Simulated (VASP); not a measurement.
# Co2HPdO4 in VASP: relaxation of the atoms with PBEsol

Aim: the relaxation of the atoms of Co2HPdO4 with PBEsol.

All numbers are computed with VASP 6.6.1; they aren't measurements. Logs are shortened: lines on timing, memory, paths and dates and some standing lists are left out, and cuts for length are marked.

### 1 The cell of the first run

The cell holds a slab with vacuum, 8 atoms: a = 2.815 Å, b = 2.815 Å, c = 26.781 Å, α = 90.00°, β = 90.00°, γ = 120.00°.

### 2 Relaxation of the atoms, PBEsol

File INCAR:

```
SYSTEM = Co2HPdO4
PREC = Accurate
ENCUT = 520
EDIFF = 1E-7
ISMEAR = 0
SIGMA = 0.1
LREAL = .FALSE.
LASPH = .TRUE.
NELM = 80
ALGO = Normal
ISIF = 2
LWAVE = .FALSE.
LCHARG = .FALSE.
LDIPOL = .TRUE.
IDIPOL = 3
DIPOL = 0.5 0.5 0.485
GGA = PS
IBRION = 2
NSW = 90
EDIFFG = -0.03
```

File KPOINTS:

```
regular mesh
0
G
  12 12 1
  0 0 0
```

File POSCAR:

```
Co2HPdO4
1.0
    2.8149341055      0.0000000000      0.0000000000
   -1.4074670527      2.4378044453      0.0000000000
    0.0000000000      0.0000000000     26.7806301527
O Co Pd H
4 2 1 1
Selective dynamics
Direct
    0.0000000000      0.0000000000      0.3173935771  F F F
    0.6666666667      0.3333333333      0.3885818984  F F F
    0.6666666667      0.3333333333      0.5366390523  T T T
    0.3333333333      0.6666666667      0.6059737673  T T T
    0.3333333333      0.6666666667      0.3529877377  F F F
    0.0000000000      0.0000000000      0.5731669845  T T T
    0.6666666667      0.3333333333      0.4625774266  T T T
    0.3333333333      0.6666666667      0.6425673797  T T T
```

Potentials or basis: VASP PAW PBE potentials, release 64 (O, Co, Pd, H).

Run with:

```sh
cat potpaw_PBE.64/O/POTCAR potpaw_PBE.64/Co/POTCAR potpaw_PBE.64/Pd/POTCAR potpaw_PBE.64/H/POTCAR > POTCAR
mpirun -np 1 vasp_std > vasp.out
```

OUTCAR:

```text
SYSTEM = Co2HPdO4
   PREC = Accurate
   ENCUT = 520
   EDIFF = 1E-7
   ISMEAR = 0
   LREAL = .FALSE.
   LASPH = .TRUE.
   NELM = 80
   ISIF = 2
   GGA = PS
   IBRION = 2
   NSW = 90
   EDIFFG = -0.03

 ion  position               nearest neighbor table
   1  0.000  0.000  0.317-   5 1.88   5 1.88   5 1.88
   2  0.667  0.333  0.389-   5 1.88   5 1.88   5 1.88   7 1.98
   3  0.667  0.333  0.537-   6 1.90   6 1.90   6 1.90   7 1.98
   4  0.333  0.667  0.606-   8 0.98   6 1.85   6 1.85   6 1.85
   5  0.333  0.667  0.353-   1 1.88   1 1.88   1 1.88   2 1.88   2 1.88   2 1.88
   6  0.000  0.000  0.573-   4 1.85   4 1.85   4 1.85   3 1.90   3 1.90   3 1.90
   7  0.667  0.333  0.463-   2 1.98   3 1.98
   8  0.333  0.667  0.643-   4 0.98

  LATTYP: Found a hexagonal cell.
 ALAT       =     2.8149341055
 C/A-ratio  =     9.5137680489

  Lattice vectors:

 A1 = (   2.8149341055,   0.0000000000,   0.0000000000)
 A2 = (  -1.4074670527,   2.4378044453,   0.0000000000)
 A3 = (   0.0000000000,   0.0000000000,  26.7806301527)

Analysis of symmetry for initial positions (statically):
=====================================================================
 Subroutine PRICEL returns:
 Original cell was already a primitive cell.

 Routine SETGRP: Setting up the symmetry group for a
 hexagonal supercell.

 Subroutine GETGRP returns: Found  6 space group operations
 (whereof  6 operations were pure point group operations)
 out of a pool of 24 trial point group operations.

The static configuration has the point symmetry C_3v.

Analysis of symmetry for dynamics (positions and initial velocities):
=====================================================================
 Subroutine PRICEL returns:
 Original cell was already a primitive cell.

 Routine SETGRP: Setting up the symmetry group for a
 hexagonal supercell.

 Subroutine GETGRP returns: Found  6 space group operations
 (whereof  6 operations were pure point group operations)
 out of a pool of 24 trial point group operations.

The dynamic configuration has the point symmetry C_3v.

Analysis of constrained symmetry for selective dynamics:
=====================================================================
 Subroutine PRICEL returns:
 Original cell was already a primitive cell.

 Routine SETGRP: Setting up the symmetry group for a
 hexagonal supercell.

 Subroutine GETGRP returns: Found  6 space group operations
 (whereof  6 operations were pure point group operations)
 out of a pool of 24 trial point group operations.

The constrained configuration has the point symmetry C_3v.

 Subroutine INISYM returns: Found  6 space group operations
 (whereof  6 operations are pure point group operations),
 and found     1 'primitive' translations

----------------------------------------------------------------------------------------

                                     Primitive cell

  volume of cell :     183.7756

  direct lattice vectors                    reciprocal lattice vectors
     2.814934105  0.000000000  0.000000000     0.355248103  0.205102588  0.000000000
    -1.407467053  2.437804445  0.000000000     0.000000000  0.410205175  0.000000000
     0.000000000  0.000000000 26.780630153     0.000000000  0.000000000  0.037340421

  length of vectors
     2.814934105  2.814934105 26.780630153     0.410205175  0.410205175  0.037340421

  position of ions in fractional coordinates (direct lattice)
     0.000000000  0.000000000  0.317393577
     0.666666667  0.333333333  0.388581898
     0.666666667  0.333333333  0.536639052
     0.333333333  0.666666667  0.605973767
     0.333333333  0.666666667  0.352987738
     0.000000000  0.000000000  0.573166984
     0.666666667  0.333333333  0.462577427
     0.333333333  0.666666667  0.642567380

  ion indices of the primitive-cell ions
   primitive index   ion index
                 1           1
                 2           2
                 3           3
                 4           4
                 5           5
                 6           6
                 7           7
                 8           8

----------------------------------------------------------------------------------------

 KPOINTS: regular mesh

Automatic generation of k-mesh.
 Grid dimensions read from file:
 generate k-points for:   12   12    1

 Generating k-lattice:

  Cartesian coordinates                     Fractional coordinates (reciprocal lattice)
     0.029604009  0.017091882  0.000000000     0.083333333 -0.000000000  0.000000000
     0.000000000  0.034183765  0.000000000     0.000000000  0.083333333  0.000000000
     0.000000000  0.000000000  0.037340421     0.000000000  0.000000000  1.000000000

  Length of vectors
     0.034183765  0.034183765  0.037340421

  Shift w.r.t. Gamma in fractional coordinates (k-lattice)
     0.000000000  0.000000000  0.000000000

 Subroutine IBZKPT returns following result:
 ===========================================

 Found     19 irreducible k-points:

 Following reciprocal coordinates:
            Coordinates               Weight
  0.000000  0.000000  0.000000      1.000000
  0.083333 -0.000000  0.000000      6.000000
  0.166667  0.000000  0.000000      6.000000
  0.250000  0.000000  0.000000      6.000000
  0.333333 -0.000000  0.000000      6.000000
  0.416667 -0.000000  0.000000      6.000000
[... 11 lines left out ...]
  0.333333  0.250000  0.000000     12.000000
  0.333333  0.333333  0.000000      2.000000
   k-points           NKPTS =     19   k-points in BZ     NKDIM =     19   number of bands    NBANDS=     31
   number of dos      NEDOS =    301   number of ions     NIONS =      8
   total plane-waves  NPLWV = 115200
   dimension x,y,z NGX =    24 NGY =   24 NGZ =  200
   dimension x,y,z NGXF=    48 NGYF=   48 NGZF=  400
   ions per type =               4   2   1   1
   NGX,Y,Z   is equivalent  to a cutoff of  14.17, 14.17, 12.42 a.u.
   NGXF,Y,Z  is equivalent  to a cutoff of  28.35, 28.35, 24.83 a.u.
 SYSTEM =  Co2HPdO4
   PREC   = accura    normal or accurate (medium, high low for compatibility)
   ISTART =      0    job   : 0-new  1-cont  2-samecut
   ICHARG =      2    charge: 1-file 2-atom 10-const
   ISPIN  =      1    spin polarized calculation?
   LNONCOLLINEAR =      F non collinear calculations
   LSORBIT =      F    spin-orbit coupling
   LASPH  =      T    aspherical Exc in radial PAW
   ENCUT  =  520.0 eV  38.22 Ry    6.18 a.u.   5.23  5.23 49.79*2*pi/ulx,y,z
   NELM   =     80;   NELMIN=  2; NELMDL= -5     # of ELM steps
   EDIFF  = 0.1E-06   stopping-criterion for ELM
   LREAL  =      F    real-space projection
   EDIFFG = -.3E-01   stopping-criterion for IOM
   NSW    =     90    number of steps for IOM
   IBRION =      2    ionic relax: 0-MD 1-quasi-New 2-CG
   NFREE  =      1    steps in history (QN), initial steepest desc. (CG)
   ISIF   =      2    stress and relaxation
   ISYM   =      2    0-nonsym 1-usesym 2-fastsym
   POTIM  = 0.5000    time-step for ionic-motion
   TEBEG  =    0.0;   TEEND  =   0.0 temperature during run
   PSTRESS=    0.0 pullay stress
   NELECT =      53.0000    total number of electrons
   NUPDOWN=      -1.0000    fix difference up-down
   EMIN   =  10.00;   EMAX   =-10.00  energy-range for DOS
   EFERMI =   0.00;   METHOD = LEGACY
   ISMEAR =     0;   SIGMA  =   0.10  broadening in eV -4-tet -1-fermi 0-gaus
   EFERMI_NEDOS =   21; number of points for ismear=-14 and -15
   IALGO  =     38    algorithm
   IMIX   =      4    mixing-type and parameters
     AMIX     =   0.40;   BMIX     =  1.00
     AMIX_MAG =   1.60;   BMIX_MAG =  1.00
  volume/ion in A,a.u.               =      22.97       155.02
  Fermi-wavevector in a.u.,A,eV,Ry     =   1.081610  2.043947 15.917196  1.169881
  Thomas-Fermi vector in A             =   2.217631
   LORBIT       =      0    0 simple, 1 ext, 2 COOP (PROOUT), +10 PAW based schemes
   GGA     = PS    functional components
   LHFCALC =     F    Hartree Fock is set to
   AEXX    =    0.0000 exact exchange contribution
   IVDW    =     0    specifies the selected vdW correction
   LEPSILON=     F    determine dielectric tensor
   LRPA    =     F    only Hartree local field effects (RPA)
 conjugate gradient relaxation of ions
 non-spin polarized calculation
 Gauss-broadening in eV      SIGMA  =   0.10
  energy-cutoff  :      520.00
  volume of cell :      183.78
 maximum number of plane-waves:      4975
 NGX is ok and might be reduce to    24
   NGX = 11   NGY = 11   NGZ = 99

 dipolmoment           0.000000      0.000000      0.066661 electrons x Angstroem

--------------------------------------- Ionic step        1  -------------------------------------------

 number of electron      53.0000008 magnetization

 Free energy of the ion-electron system (eV)
  ---------------------------------------------------
  ext. energy  EPLUGINS =         0.00000000
  ---------------------------------------------------
  free energy    TOTEN  =       -52.12243011 eV

  energy without entropy =      -52.09358447  energy(sigma->0) =      -52.10800729

------------------------ aborting loop because EDIFF is reached ----------------------------------------

  FORCE on cell =-STRESS in cart. coord.  units (eV):
  Direction    XX          YY          ZZ          XY          YZ          ZX
  --------------------------------------------------------------------------------------
  -------------------------------------------------------------------------------------
  Total        2.3939406      2.3939406      1.8488699      0.0000000      0.0000000      0.0000000
  in kB       20.8706544     20.8706544     16.1186643      0.0000000      0.0000000      0.0000000
  external PRESSURE =      19.2866577 kB  Pullay stress =       0.0000000 kB
[... 107 lines left out ...]
  FREE ENERGIE OF THE ION-ELECTRON SYSTEM (eV)
  ---------------------------------------------------
  free  energy   TOTEN  =       -52.2407480302 eV

  energy  without entropy=      -52.2098849213  energy(sigma->0) =      -52.22531648

[... ionic steps 4 to 16 ...]

--------------------------------------- Ionic step       17  -------------------------------------------

 number of electron      53.0000000 magnetization

------------------------ aborting loop because EDIFF is reached ----------------------------------------

  FORCE on cell =-STRESS in cart. coord.  units (eV):
  Direction    XX          YY          ZZ          XY          YZ          ZX
  --------------------------------------------------------------------------------------
  -------------------------------------------------------------------------------------
  Total        0.4031381      0.4031381     -0.5745027      0.0000000     -0.0000000      0.0000000
  in kB        3.5146055      3.5146055     -5.0085814      0.0000000     -0.0000000      0.0000000
  external PRESSURE =       0.6735432 kB  Pullay stress =       0.0000000 kB
[... 69 lines left out ...]
  energy  without entropy=      -52.2856931296  energy(sigma->0) =      -52.30170489

--------------------------------------- Ionic step       19  -------------------------------------------

 number of electron      52.9999995 magnetization

 dipolmoment           0.000000      0.000000     -0.197419 electrons x Angstroem

 Free energy of the ion-electron system (eV)
  ---------------------------------------------------
  ext. energy  EPLUGINS =         0.00000000
  ---------------------------------------------------
  free energy    TOTEN  =       -52.31796550 eV

  energy without entropy =      -52.28596459  energy(sigma->0) =      -52.30196504

 E-fermi :  -0.2260     XC(G=0):  -5.3869

 val. band max:       -0.2355398943   @ k =   0.0000   0.0000   0.0000
 cond. band min:      -0.2094169201   @ k =   0.0833  -0.0000   0.0000
 fundamental gap:      0.0261229743
 Fermi energy:        -0.2260286828

 k-point     1 :       0.0000    0.0000    0.0000
  band No.  band energies     occupation
      1     -23.0036      2.00000
      2     -20.9720      2.00000
      3     -20.6490      2.00000
      4     -18.2346      2.00000
      5     -11.0921      2.00000
      6      -7.8184      2.00000
[... 635 lines left out ...]
     30       1.5058      0.00000
     31       1.6759      0.00000

------------------------ aborting loop because EDIFF is reached ----------------------------------------

 vacuum level on the upper side and lower side of the slab       (xc-potential included)        -2.643         2.528

  FORCE on cell =-STRESS in cart. coord.  units (eV):
  Direction    XX          YY          ZZ          XY          YZ          ZX
  --------------------------------------------------------------------------------------
  -------------------------------------------------------------------------------------
  Total        0.4048850      0.4048850     -0.7889609      0.0000000      0.0000000      0.0000000
  in kB        3.5298350      3.5298350     -6.8782531      0.0000000      0.0000000      0.0000000
  external PRESSURE =       0.0604723 kB  Pullay stress =       0.0000000 kB

 VOLUME and BASIS-vectors are now :
 -----------------------------------------------------------------------------
  energy-cutoff  :      520.00
  volume of cell :      183.78
      direct lattice vectors                 reciprocal lattice vectors
     2.814934105  0.000000000  0.000000000     0.355248103  0.205102588  0.000000000
    -1.407467053  2.437804445  0.000000000     0.000000000  0.410205175  0.000000000
     0.000000000  0.000000000 26.780630153     0.000000000  0.000000000  0.037340421
[... 14 lines left out ...]
  FREE ENERGIE OF THE ION-ELECTRON SYSTEM (eV)
  ---------------------------------------------------
  free  energy   TOTEN  =       -52.3179654970 eV

  energy  without entropy=      -52.2859645856  energy(sigma->0) =      -52.30196504

 reached required accuracy - stopping structural energy minimisation

 vacuum level on the upper side and lower side of the slab         2.157         7.433
```

Wall time 58 min (1 thread of Intel Xeon Platinum 8259CL at 2.50GHz (Skylake/Cascade Lake), shared host); peak memory 0.43 GiB.

What came out:

```
Free energy               : -52.3180 eV
Energy gained by relaxing : 24.4 meV/atom
Ionic steps               : 19
Band gap on the k mesh    : zero (an odd number of electrons rules out a gap without spin polarisation)
```

Step by step:
| step | energy change (eV) | largest force on free atoms (eV/Å) | pressure (GPa) |
| --- | --- | --- | --- |
| 1 | 0.0000 | 2.5397 | 1.93 |
| 2 | 0.0171 | 3.7110 | 2.34 |
| 3 | -0.1183 | 1.7660 | 1.90 |
| 4 | -0.0948 | 1.9449 | 0.81 |
| 5 | -0.1541 | 0.7870 | 1.38 |
| 6 | -0.1790 | 0.3173 | 0.97 |
| 7 | -0.1792 | 0.3380 | 0.93 |
| 8 | -0.1831 | 0.2611 | 0.88 |
| 9 | -0.1831 | 0.2511 | 0.89 |
| 10 | -0.1835 | 0.3874 | 0.71 |
| 11 | -0.1841 | 0.1754 | 0.79 |
| 12 | -0.1861 | 0.1646 | 0.71 |
| 13 | -0.1904 | 0.2003 | 0.46 |
| 14 | -0.1909 | 0.4476 | -0.01 |
| 15 | -0.1920 | 0.3408 | 0.20 |
| 16 | -0.1932 | 0.2817 | 0.16 |
| 17 | -0.1952 | 0.1084 | 0.07 |
| 18 | -0.1953 | 0.1494 | 0.04 |
| 19 | -0.1955 | 0.0242 | 0.01 |

Final structure:
```cif
data_structure
_symmetry_space_group_name_H-M 'P 1'
_symmetry_Int_Tables_number 1
_cell_length_a 2.8149
_cell_length_b 2.8149
_cell_length_c 26.7806
_cell_angle_alpha 90.000
_cell_angle_beta 90.000
_cell_angle_gamma 120.000
_cell_volume 183.78
loop_
_atom_site_label
_atom_site_type_symbol
_atom_site_fract_x
_atom_site_fract_y
_atom_site_fract_z
_atom_site_occupancy
O1 O 0.00000 0.00000 0.31739 1
O2 O 0.66667 0.33333 0.38858 1
O3 O 0.66667 0.33333 0.53715 1
O4 O 0.33333 0.66667 0.61183 1
Co1 Co 0.33333 0.66667 0.35299 1
Co2 Co 0.00000 0.00000 0.57250 1
Pd1 Pd 0.66667 0.33333 0.46245 1
H1 H 0.33333 0.66667 0.64853 1
```

Levels at points of the mesh, in eV from the Fermi level:
| k point | band 23 | band 24 | band 25 | band 26 | band 27 | band 28 | band 29 | band 30 | band 31 |
| --- | --- | --- | --- | --- | --- | --- | --- | --- | --- |
| (0.00, 0.00, 0.00) | -1.38 | -1.38 | -1.13 | -1.13 | -0.17 | -0.01 | 1.01 | 1.01 | 2.23 |
| (0.50, 0.00, 0.00) | -1.10 | -0.81 | -0.45 | -0.45 | 0.06 | 0.82 | 0.89 | 2.03 | 2.32 |

Caveat: the PAW data sets were made with another functional, which shifts forces and pressure a little; an odd number of electrons without spin polarisation forces a metal; a magnetic or distorted state may lie lower; the run has no spin polarisation; semilocal functionals often make such compounds metallic where correlation or magnetic order opens a gap, which also shifts bond lengths. With open d or f shells a metallic result of PBEsol can be an artefact of self-interaction; +U or a hybrid may open a gap.

The gap in the log of VASP goes by the Fermi energy; the results here count the filled bands.